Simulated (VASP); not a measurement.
# CO2 (I-42d) in VASP: a series of runs, part 2 of 2

VASP 6.6.1. Earlier steps stand in the parts before.

## Step 4: Single point, PBEsol (8.05 Å³/atom)

This run uses another cell than the first one, of 8.05 Å³/atom.

File INCAR:

```
SYSTEM = CO2
PREC = Accurate ; ENCUT = 1340
EDIFF = 1E-6 ; ISMEAR = 0
SIGMA = 0.02 ; LREAL = .False.
LASPH = .True. ; NELM = 120
ALGO = Normal ; ISIF = 2
LWAVE = .False. ; LCHARG = .True.
GGA = PS ; LELF = .True.
LVHAR = .True. ; NBANDS = 25
GGA_COMPAT = .False.
```

File KPOINTS:

```
Automatic mesh
0
Gamma
  8 8 8
  0 0 0
```

File POSCAR:

```
CO2
1.0
   -2.0097153040      2.0097153040      2.9897862109
    2.0097153040     -2.0097153040      2.9897862109
    2.0097153040      2.0097153040     -2.9897862109
C O
2 4
Direct
    0.7500000000      0.2500000000      0.5000000000
    0.0000000000      0.0000000000      0.0000000000
    0.7178860482      0.1250000000      0.0928860482
    0.0321139518      0.6250000000      0.9071139518
    0.3750000000      0.2821139518      0.4071139518
    0.8750000000      0.9678860482      0.5928860482
```

Potentials or basis: VASP PAW PBE potentials, release 64 (C_h, O_h).

Run with:

```
$ cat potpaw_PBE.64/C_h/POTCAR potpaw_PBE.64/O_h/POTCAR > POTCAR
$ mpirun -np 1 vasp_std > vasp.out
```

OUTCAR:

```text
SYSTEM = CO2
   PREC = Accurate
   ENCUT = 1340
   EDIFF = 1E-6
   ISMEAR = 0
   LREAL = .False.
   LASPH = .True.
   NELM = 120
   ISIF = 2
   GGA = PS

 ion  position               nearest neighbor table
   1  0.750  0.250  0.500-   3 1.40   4 1.40   5 1.40   6 1.40
   2  0.000  0.000  0.000-   3 1.40   4 1.40   5 1.40   6 1.40
   3  0.718  0.125  0.093-   1 1.40   2 1.40
   4  0.032  0.625  0.907-   1 1.40   2 1.40
   5  0.375  0.282  0.407-   1 1.40   2 1.40
   6  0.875  0.968  0.593-   1 1.40   2 1.40

  LATTYP: Found a body centered tetragonal cell.
 ALAT       =     4.0194306080
 C/A-ratio  =     1.4876665391

  Lattice vectors:

 A1 = (  -2.0097153040,   2.0097153040,   2.9897862109)
 A2 = (   2.0097153040,  -2.0097153040,   2.9897862109)
 A3 = (   2.0097153040,   2.0097153040,  -2.9897862109)

Analysis of symmetry for initial positions (statically):
=====================================================================
 Subroutine PRICEL returns:
 Original cell was already a primitive cell.
[... 182 lines left out ...]

 val. band max:        2.7053068885   @ k =   0.5000   0.5000   0.5000
 cond. band min:      10.2515368675   @ k =   0.0000   0.0000   0.0000
 fundamental gap:      7.5462299789
 Fermi energy:         2.8227637978

 k-point     1 :       0.0000    0.0000    0.0000
  band No.  band energies     occupation
      1     -21.1142      2.00000
      2     -16.1063      2.00000
      3     -16.1063      2.00000
      4     -15.4165      2.00000
      5     -11.9574      2.00000
      6      -6.9722      2.00000
[... 661 lines left out ...]
     24      16.8395      0.00000
     25      17.5261      0.00000

 [... further k-points ...]

------------------------ aborting loop because EDIFF is reached ----------------------------------------

  FORCE on cell =-STRESS in cart. coord.  units (eV):
  Direction    XX          YY          ZZ          XY          YZ          ZX
  --------------------------------------------------------------------------------------
  -------------------------------------------------------------------------------------
  Total       -2.2824525     -2.2824525     -2.3089353      0.0000000      0.0000000      0.0000000
  in kB      -75.7082373    -75.7082373    -76.5866632      0.0000000      0.0000000      0.0000000
  external PRESSURE =     -76.0010459 kB  Pullay stress =       0.0000000 kB

 VOLUME and BASIS-vectors are now :
 -----------------------------------------------------------------------------
  energy-cutoff  :     1340.00
  volume of cell :       48.30
      direct lattice vectors                 reciprocal lattice vectors
    -2.009715304  2.009715304  2.989786211     0.000000000  0.248791458  0.167236038
     2.009715304 -2.009715304  2.989786211     0.248791458  0.000000000  0.167236038
     2.009715304  2.009715304 -2.989786211     0.248791458  0.248791458  0.000000000

 POSITION                                       TOTAL-FORCE (eV/Angst)
 -----------------------------------------------------------------------------------
      0.00000      2.00972      1.49489        -0.000000      0.000000     -0.000000
      0.00000      0.00000      0.00000        -0.000000      0.000000      0.000000
     -1.00486      1.37821      2.24234        -0.000000     -0.022054     -0.000000
      3.01457      0.63151     -0.74745        -0.000000      0.022054      0.000000
      0.63151      1.00486      0.74745         0.022054      0.000000      0.000000
      1.37821      1.00486      3.73723        -0.022054      0.000000     -0.000000
 -----------------------------------------------------------------------------------
    total drift:                                0.000000      0.000000      0.000000

  FREE ENERGIE OF THE ION-ELECTRON SYSTEM (eV)
  ---------------------------------------------------
  free  energy   TOTEN  =       -46.3296079900 eV

  energy  without entropy=      -46.3296079900  energy(sigma->0) =      -46.32960799
```

OSZICAR:

```text
N       E                     dE             d eps       ncg     rms          rms(c)
DAV:   1     0.324235706325E+03    0.32424E+03   -0.31361E+04  2950   0.268E+03
DAV:   2    -0.210359622129E+02   -0.34527E+03   -0.32027E+03  4089   0.422E+02
DAV:   3    -0.485918522565E+02   -0.27556E+02   -0.27216E+02  3946   0.119E+02
DAV:   4    -0.490068793637E+02   -0.41503E+00   -0.41345E+00  3772   0.155E+01
DAV:   5    -0.490169419183E+02   -0.10063E-01   -0.10047E-01  3885   0.233E+00    0.121E+01
DAV:   6    -0.463745944273E+02    0.26423E+01   -0.54830E+00  3917   0.188E+01    0.475E+00
DAV:   7    -0.463494103169E+02    0.25184E-01   -0.65698E-01  3711   0.602E+00    0.272E+00
DAV:   8    -0.463323397265E+02    0.17071E-01   -0.68514E-02  3936   0.274E+00    0.464E-01
DAV:   9    -0.463295591629E+02    0.27806E-02   -0.14794E-02  4003   0.110E+00    0.168E-01
DAV:  10    -0.463296445999E+02   -0.85437E-04   -0.16586E-03  3908   0.349E-01    0.732E-02
DAV:  11    -0.463296028204E+02    0.41779E-04   -0.27176E-04  3905   0.139E-01    0.150E-02
DAV:  12    -0.463296078513E+02   -0.50309E-05   -0.26162E-05  3936   0.460E-02    0.388E-03
DAV:  13    -0.463296079900E+02   -0.13871E-06   -0.11009E-06  2881   0.992E-03
   1 F= -.46329608E+02 E0= -.46329608E+02  d E =-.476234E-19
```

Run time: 2.8 min. Hardware: 1 thread of Intel Xeon 6975P-C (Granite Rapids), shared host; peak memory 0.47 GiB.

Results:

```yaml
Free_energy: -46.3296 eV
Pressure: -7.6 GPa
Largest_force: 0.022 eV/Å
Band_gap_on_the_k_mesh: 7.55 eV (least direct gap 8.03 eV)
```

Forces on the atoms (eV/Å):
```
C    0.000  0.000  0.000
C    0.000  0.000  0.000
O    0.000 -0.022  0.000
O    0.000  0.022  0.000
O    0.022  0.000  0.000
O   -0.022  0.000  0.000
```

Stress tensor (GPa, compression positive):
```
-7.57  0.00  0.00
 0.00 -7.57  0.00
 0.00  0.00 -7.66
```

Caveat: the cell stands under tension; the PAW data sets were made with another functional, which shifts forces and pressure a little. A k mesh can miss the band edges.

## Step 5: Summary

```tsv
cell	gap on the mesh (eV)	pressure (GPa)	largest force (eV/Å)
a = 4.028 Å, angles 122.7, 122.7, 85.5°, 6 atoms, atomic positions A	7.65	4.6	0.03
a = 3.934 Å, angles 124.1, 124.1, 83.1°, 6 atoms, atomic positions B	7.56	23.2	0.03
a = 4.125 Å, angles 121.7, 121.7, 87.1°, 6 atoms, atomic positions C	7.55	-7.6	0.02
```

Alike in all rows: task single point; level PBEsol; potentials or basis VASP PAW PBE potentials, release 64 (C_h, O_h); no spin polarisation; k mesh 8 × 8 × 8; cutoff (eV) 1340; smearing gaussian 0.02 eV.

Caveats: the PAW data sets were made with another functional, which shifts forces and pressure a little; the cell stands under pressure (at least some runs); the cell stands under tension (at least some runs).

Absolute energies hang on the potentials; compare differences alone.
